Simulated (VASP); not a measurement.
# Si3Bi2TeSe2 (Cmm2) in VASP: further runs

Si3Bi2TeSe2 is run at these levels: PBE; tasks: single point.

All numbers are computed with VASP 6.6.1; they aren't measurements. Logs are shortened: lines on timing, memory, paths and dates and some standing lists are left out, and cuts for length are marked.

### 1 The cell of the first run

The structure is orthorhombic, space group Cmm2 (No. 35). Conventional cell: a = 8.077 Å, b = 8.963 Å, c = 6.033 Å, α = 90.00°, β = 90.00°, γ = 90.00°. Within 3.5 Å of Si (site symmetry 2) lie 2 Se at 2.65 Å and 2 Te at 3.02 Å and 2 Bi at 3.07 Å. Si (site symmetry mm2) has 1 Te at 2.54 Å and 2 Se at 2.76 Å and 2 Bi at 2.94 Å within 3.4 Å. Within 3.9 Å of Bi (site symmetry m) lie 3 Si at 2.94 to 3.07 Å and 1 Te at 3.11 Å and 1 Bi at 3.15 Å and 2 Se at 3.34 Å. Within 3.4 Å of Te (site symmetry mm2) lie 5 Si at 2.54 to 3.02 Å and 2 Bi at 3.11 Å and 2 Se at 3.23 Å. Se (site symmetry m) has 3 Si at 2.65 to 2.76 Å and 1 Te at 3.23 Å and 2 Bi at 3.34 Å within 3.5 Å.

### 2 Single point, PBE

The input, INCAR:

```
PREC = Accurate
ENCUT = 500
EDIFF = 1E-6
ISMEAR = 0
SIGMA = 0.15
LREAL = False
LASPH = True
NELM = 120
ALGO = Normal
ISIF = 2
LWAVE = False
LCHARG = True
GGA = PE
LELF = True
LVHAR = True
NBANDS = 40
GGA_COMPAT = False
```

The input, KPOINTS:

```
Automatic mesh
0
Gamma
  2 2 2
```

The input, POSCAR:

```
Si3Bi2TeSe2
1.0
    4.4815042010     -4.0386801473      0.0000000000
    4.4815042010      4.0386801473      0.0000000000
    0.0000000000      0.0000000000      6.0332423803
Si Bi Te Se
3 2 1 2
Direct
    0.0000000000      0.5000000000      1.0328312473
    0.5000000000      0.0000000000      1.0328312473
    0.0000000000      0.0000000000      0.4276765394
    0.6950023874      0.3049976126      0.6923359699
    0.3049976126      0.6950023874      0.6923359699
    0.0000000000      0.0000000000      0.0060632420
    0.7027487351      0.7027487351      0.3079634022
    0.2972512649      0.2972512649      0.3079634022
```

Potentials or basis: VASP PAW PBE potentials, release 64 (Si, Bi_d, Te, Se).

Run with:

```sh
$ cat potpaw_PBE.64/Si/POTCAR potpaw_PBE.64/Bi_d/POTCAR potpaw_PBE.64/Te/POTCAR potpaw_PBE.64/Se/POTCAR > POTCAR
$ mpirun -np 1 vasp_std > vasp.out
```

OUTCAR:

```text
PREC = Accurate
   ENCUT = 500
   EDIFF = 1E-6
   ISMEAR = 0
   LREAL = False
   LASPH = True
   NELM = 120
   ISIF = 2
   GGA = PE

 ion  position               nearest neighbor table
   1  0.000  0.500  0.033-   7 2.65   8 2.65   6 3.02   6 3.02   4 3.07   5 3.07
   2  0.500  0.000  0.033-   7 2.65   8 2.65   6 3.02   6 3.02   4 3.07   5 3.07
   3  0.000  0.000  0.428-   6 2.54   7 2.76   8 2.76   5 2.94   4 2.94
   4  0.695  0.305  0.692-   3 2.94   2 3.07   1 3.07   6 3.11   5 3.15   7 3.34   8 3.34
   5  0.305  0.695  0.692-   3 2.94   2 3.07   1 3.07   6 3.11   4 3.15   7 3.34   8 3.34
   6  0.000  0.000  0.006-   3 2.54   2 3.02   1 3.02   1 3.02   2 3.02   4 3.11   5 3.11   7 3.23
                             8 3.23
   7  0.703  0.703  0.308-   1 2.65   2 2.65   3 2.76   6 3.23   5 3.34   4 3.34
   8  0.297  0.297  0.308-   1 2.65   2 2.65   3 2.76   6 3.23   5 3.34   4 3.34

  LATTYP: Found a base centered orthorhombic cell.
 ALAT       =     8.0773602946
 B/A-ratio  =     1.1096457351
 C/A-ratio  =     0.7469324334

  Lattice vectors:

 A1 = (  -4.4815042010,  -4.0386801473,   0.0000000000)
 A2 = (   4.4815042010,  -4.0386801473,   0.0000000000)
 A3 = (   0.0000000000,   0.0000000000,   6.0332423803)

Analysis of symmetry for initial positions (statically):
=====================================================================
 Subroutine PRICEL returns:
 Original cell was already a primitive cell.

 Routine SETGRP: Setting up the symmetry group for a
 base centered orthorhombic supercell.

 Subroutine GETGRP returns: Found  4 space group operations
 (whereof  4 operations were pure point group operations)
 out of a pool of  8 trial point group operations.

The static configuration has the point symmetry C_2v.

Analysis of symmetry for dynamics (positions and initial velocities):
=====================================================================
 Subroutine PRICEL returns:
 Original cell was already a primitive cell.

 Routine SETGRP: Setting up the symmetry group for a
 base centered orthorhombic supercell.

 Subroutine GETGRP returns: Found  4 space group operations
 (whereof  4 operations were pure point group operations)
 out of a pool of  8 trial point group operations.

The dynamic configuration has the point symmetry C_2v.

 Subroutine INISYM returns: Found  4 space group operations
 (whereof  4 operations are pure point group operations),
[... 92 lines left out ...]
   NSW    =      0    number of steps for IOM
   IBRION =     -1    ionic relax: 0-MD 1-quasi-New 2-CG
   NFREE  =      0    steps in history (QN), initial steepest desc. (CG)
   ISIF   =      2    stress and relaxation
   ISYM   =      2    0-nonsym 1-usesym 2-fastsym
   POTIM  = 0.5000    time-step for ionic-motion
   TEBEG  =    0.0;   TEEND  =   0.0 temperature during run
   PSTRESS=    0.0 pullay stress
   NELECT =      60.0000    total number of electrons
   NUPDOWN=      -1.0000    fix difference up-down
   EMIN   =  10.00;   EMAX   =-10.00  energy-range for DOS
   EFERMI =   0.00;   METHOD = LEGACY
   ISMEAR =     0;   SIGMA  =   0.15  broadening in eV -4-tet -1-fermi 0-gaus
   EFERMI_NEDOS =   21; number of points for ismear=-14 and -15
   IALGO  =     38    algorithm
   IMIX   =      4    mixing-type and parameters
     AMIX     =   0.40;   BMIX     =  1.00
     AMIX_MAG =   1.60;   BMIX_MAG =  1.00
  volume/ion in A,a.u.               =      27.30       184.23
  Fermi-wavevector in a.u.,A,eV,Ry     =   1.064251  2.011142 15.410358  1.132629
  Thomas-Fermi vector in A             =   2.199763
   LORBIT       =      0    0 simple, 1 ext, 2 COOP (PROOUT), +10 PAW based schemes
   GGA     = PE    functional components
   LHFCALC =     F    Hartree Fock is set to
   AEXX    =    0.0000 exact exchange contribution
   IVDW    =     0    specifies the selected vdW correction
   LEPSILON=     F    determine dielectric tensor
   LRPA    =     F    only Hartree local field effects (RPA)
 non-spin polarized calculation
 Gauss-broadening in eV      SIGMA  =   0.15
  energy-cutoff  :      500.00
  volume of cell :      218.40
 maximum number of plane-waves:      5547
 NGX is ok and might be reduce to    48
   NGX = 21   NGY = 21   NGZ = 21

 number of electron      59.9999998 magnetization

 Free energy of the ion-electron system (eV)
  ---------------------------------------------------
  ext. energy  EPLUGINS =         0.00000000
  ---------------------------------------------------
  free energy    TOTEN  =       -31.37166095 eV

  energy without entropy =      -31.32536886  energy(sigma->0) =      -31.34851491

 E-fermi :   5.4289     XC(G=0):  -9.3577

 val. band max:        5.3870778019   @ k =   0.0000   0.0000   0.5000
 cond. band min:       5.5863879232   @ k =   0.5000   0.0000   0.0000
 fundamental gap:      0.1993101213
 Fermi energy:         5.4289013227

 k-point     1 :       0.0000    0.0000    0.0000
  band No.  band energies     occupation
      1     -17.5404      2.00000
      2     -17.4732      2.00000
      3     -17.4411      2.00000
      4     -17.4173      2.00000
      5     -17.3985      2.00000
      6     -17.3802      2.00000
[... 247 lines left out ...]
     39       9.0319      0.00000
     40       9.2856      0.00000

------------------------ aborting loop because EDIFF is reached ----------------------------------------

  FORCE on cell =-STRESS in cart. coord.  units (eV):
  Direction    XX          YY          ZZ          XY          YZ          ZX
  --------------------------------------------------------------------------------------
  -------------------------------------------------------------------------------------
  Total        0.1923843      0.1546140     -0.1387627      0.0000000      0.0000000      0.0000000
  in kB        1.4113545      1.1342669     -1.0179802      0.0000000      0.0000000      0.0000000
  external PRESSURE =       0.5092137 kB  Pullay stress =       0.0000000 kB

 VOLUME and BASIS-vectors are now :
 -----------------------------------------------------------------------------
  energy-cutoff  :      500.00
  volume of cell :      218.40
      direct lattice vectors                 reciprocal lattice vectors
     4.481504201 -4.038680147  0.000000000     0.111569682 -0.123802822  0.000000000
     4.481504201  4.038680147  0.000000000     0.111569682  0.123802822  0.000000000
     0.000000000  0.000000000  6.033242380     0.000000000  0.000000000  0.165748355

 POSITION                                       TOTAL-FORCE (eV/Angst)
 -----------------------------------------------------------------------------------
      2.24075      2.01934      0.19808        -0.000000     -0.000000      0.020946
      2.24075     -2.01934      0.19808        -0.000000     -0.000000      0.020946
      0.00000      0.00000      2.58028        -0.000000     -0.000000     -0.020841
      4.48150     -1.57510      4.17703        -0.000000     -0.006521     -0.017059
      4.48150      1.57510      4.17703        -0.000000      0.006521     -0.017059
      0.00000      0.00000      0.03658        -0.000000     -0.000000      0.032321
      6.29874      0.00000      1.85802        -0.031156     -0.000000     -0.009627
      2.66427      0.00000      1.85802         0.031156     -0.000000     -0.009627
 -----------------------------------------------------------------------------------
    total drift:                               -0.000000      0.000000     -0.000208

  FREE ENERGIE OF THE ION-ELECTRON SYSTEM (eV)
  ---------------------------------------------------
  free  energy   TOTEN  =       -31.3716609539 eV

  energy  without entropy=      -31.3253688576  energy(sigma->0) =      -31.34851491
```

OSZICAR:

```text
N       E                     dE             d eps       ncg     rms          rms(c)
DAV:   1     0.485968279038E+03    0.48597E+03   -0.25937E+04   480   0.136E+03
DAV:   2     0.222151448050E+02   -0.46375E+03   -0.44712E+03   520   0.342E+02
DAV:   3    -0.294329234152E+02   -0.51648E+02   -0.49870E+02   624   0.126E+02
DAV:   4    -0.315700522987E+02   -0.21371E+01   -0.21217E+01   600   0.279E+01
DAV:   5    -0.316440450841E+02   -0.73993E-01   -0.73938E-01   688   0.519E+00    0.110E+01
DAV:   6    -0.313778546053E+02    0.26619E+00   -0.59732E-01   624   0.383E+00    0.637E+00
DAV:   7    -0.313731671735E+02    0.46874E-02   -0.22925E-01   600   0.170E+00    0.179E+00
DAV:   8    -0.313713920724E+02    0.17751E-02   -0.22173E-02   624   0.876E-01    0.276E-01
DAV:   9    -0.313715216429E+02   -0.12957E-03   -0.42934E-03   536   0.285E-01    0.116E-01
DAV:  10    -0.313716298797E+02   -0.10824E-03   -0.55494E-04   696   0.949E-02    0.595E-02
DAV:  11    -0.313716586072E+02   -0.28727E-04   -0.81333E-05   544   0.493E-02    0.170E-02
DAV:  12    -0.313716597627E+02   -0.11556E-05   -0.13409E-05   536   0.174E-02    0.568E-03
DAV:  13    -0.313716609973E+02   -0.12345E-05   -0.46486E-06   488   0.874E-03    0.233E-03
DAV:  14    -0.313716609539E+02    0.43314E-07   -0.45498E-07   360   0.405E-03
   1 F= -.31371661E+02 E0= -.31348515E+02  d E =-.462921E-01
```

stdout:

```text
POSCAR found type information on POSCAR SiBiTeSe
 POSCAR found :  4 types and       8 ions
 scaLAPACK will be used
 LDA part: xc-table for (Slater+PW92), standard interpolation
 POSCAR, INCAR and KPOINTS ok, starting setup
 FFT: planning ... GRIDC
 FFT: planning ... GRID_SOFT
 FFT: planning ... GRID
 WAVECAR not read
 entering main loop
```

It used 60 s of CPU time on 1 thread of Intel Xeon 6975P-C (shared host).

What came out:

```yaml
Free_energy: -31.3717 eV
Pressure: 0.1 GPa
Largest_force: 0.033 eV/Å
Band_gap_on_the_k_mesh: zero (band 30 reaches 6.18 eV, above the bottom of band 31 at 4.82 eV)
```

Forces on the atoms (eV/Å):
```
Si   0.000  0.000  0.021
Si   0.000  0.000  0.021
Si   0.000  0.000 -0.021
Bi   0.000 -0.007 -0.017
Bi   0.000  0.007 -0.017
Te   0.000  0.000  0.032
Se  -0.031  0.000 -0.010
Se   0.031  0.000 -0.010
```

Levels at points of the mesh, in eV from the Fermi level:
```tsv
k point	band 27	band 28	band 29	band 30	band 31	band 32	band 33	band 34
(0.00, 0.00, 0.00)	-1.49	-1.38	-0.93	-0.85	-0.54	0.51	1.30	1.43
(0.50, 0.00, 0.00)	-1.66	-0.87	-0.53	0.16	0.61	0.74	1.67	1.83
(0.50, 0.50, 0.00)	-1.05	-0.49	-0.36	0.31	0.67	0.85	1.99	2.33
(0.00, 0.00, 0.50)	-1.58	-1.17	-0.04	0.75	0.82	1.52	1.64	2.22
(0.50, 0.00, 0.50)	-1.15	-1.05	-0.53	-0.14	-0.06	1.10	1.66	2.13
(0.50, 0.50, 0.50)	-1.47	-1.08	-0.91	-0.69	-0.61	-0.18	0.76	0.94
```

Caveat: the k points lie up to 0.52 Å⁻¹ apart; spin-orbit coupling is left out, which moves the levels of the heavy elements.

### 3 Single point, PBE

This run uses another cell than the first one, of 27.37 Å³/atom, 1.003 times its volume.

The input, INCAR:

```
SYSTEM = Si3Bi2TeSe2
PREC     = Accurate       ! precision mode
ENCUT    = 500            ! plane-wave cutoff, eV
EDIFF    = 1E-6           ! SCF threshold, eV
ISMEAR   = 0              ! smearing method
SIGMA    = 0.15           ! smearing width, eV
LREAL    = .False.        ! projectors in reciprocal space
LASPH    = .True.         ! aspherical terms in the spheres
NELM     = 120            ! most SCF steps
ALGO     = Normal         ! electronic algorithm
ISIF     = 2              ! what is computed and relaxed
LWAVE    = .False.        ! write WAVECAR
LCHARG   = .True.         ! write CHGCAR
GGA      = PE             ! functional
LELF     = .True.         ! ELF
LVHAR    = .True.       
NBANDS   = 40             ! bands
GGA_COMPAT= .False.
```

The input, KPOINTS:

```
regular mesh
0
Gamma
  2 2 2
  0 0 0
```

The input, POSCAR:

```
Si3Bi2TeSe2
1.0
    4.0827506677     -4.4933427161      0.0000000000
    4.0827506677      4.4933427161      0.0000000000
    0.0000000000      0.0000000000      5.9678692183
Si Bi Te Se
3 2 1 2
Direct
    0.0000000000      0.5000000000      0.9678157235
    0.5000000000      0.0000000000      0.9678157235
    0.0000000000      0.0000000000      0.5703218042
    0.6940731855      0.6940731855      0.3086781552
    0.3059268145      0.3059268145      0.3086781552
    0.0000000000      0.0000000000     -0.0047378730
    0.7036928044      0.2963071956      0.6907146657
    0.2963071956      0.7036928044      0.6907146657
```

Potentials or basis: VASP PAW PBE potentials, release 64 (Si, Bi_d, Te, Se).

Run with:

```sh
$ cat potpaw_PBE.64/Si/POTCAR potpaw_PBE.64/Bi_d/POTCAR potpaw_PBE.64/Te/POTCAR potpaw_PBE.64/Se/POTCAR > POTCAR
$ mpirun -np 1 vasp_std > vasp.out
```

It took 98 s on 1 thread of Intel Xeon 6975P-C, shared host; peak memory 0.35 GiB.

It converged, with:

* Free energy: -31.3702 eV
* Pressure: -0.1 GPa
* Largest force: 0.036 eV/Å
* Band gap on the k mesh: zero (band 30 reaches 6.16 eV, above the bottom of band 31 at 4.76 eV)

Forces on the atoms (eV/Å):
```
Si   0.000  0.000 -0.022
Si   0.000  0.000 -0.022
Si   0.000  0.000  0.015
Bi   0.029  0.000  0.011
Bi  -0.029  0.000  0.011
Te   0.000  0.000 -0.036
Se   0.000  0.025  0.021
Se   0.000 -0.025  0.021
```

Stress tensor (GPa, compression positive):
```
-0.27  0.00  0.00
 0.00 -0.08  0.00
 0.00  0.00 -0.02
```

Levels at points of the mesh, in eV from the Fermi level:
```tsv
k point	band 28	band 29	band 30	band 31	band 32	band 33
(0.00, 0.00, 0.00)	-1.37	-0.93	-0.85	-0.55	0.43	1.24
(0.50, 0.00, 0.00)	-0.88	-0.53	0.14	0.67	0.74	1.64
(0.50, 0.50, 0.00)	-0.53	-0.43	0.30	0.57	0.86	1.99
(0.00, 0.00, 0.50)	-1.25	0.00	0.76	0.86	1.47	1.71
(0.50, 0.00, 0.50)	-1.05	-0.50	-0.14	-0.09	1.15	1.72
(0.50, 0.50, 0.50)	-1.00	-0.93	-0.74	-0.64	-0.15	0.72
```

Caveat: the k points lie up to 0.53 Å⁻¹ apart; spin-orbit coupling is left out, which moves the levels of the heavy elements.
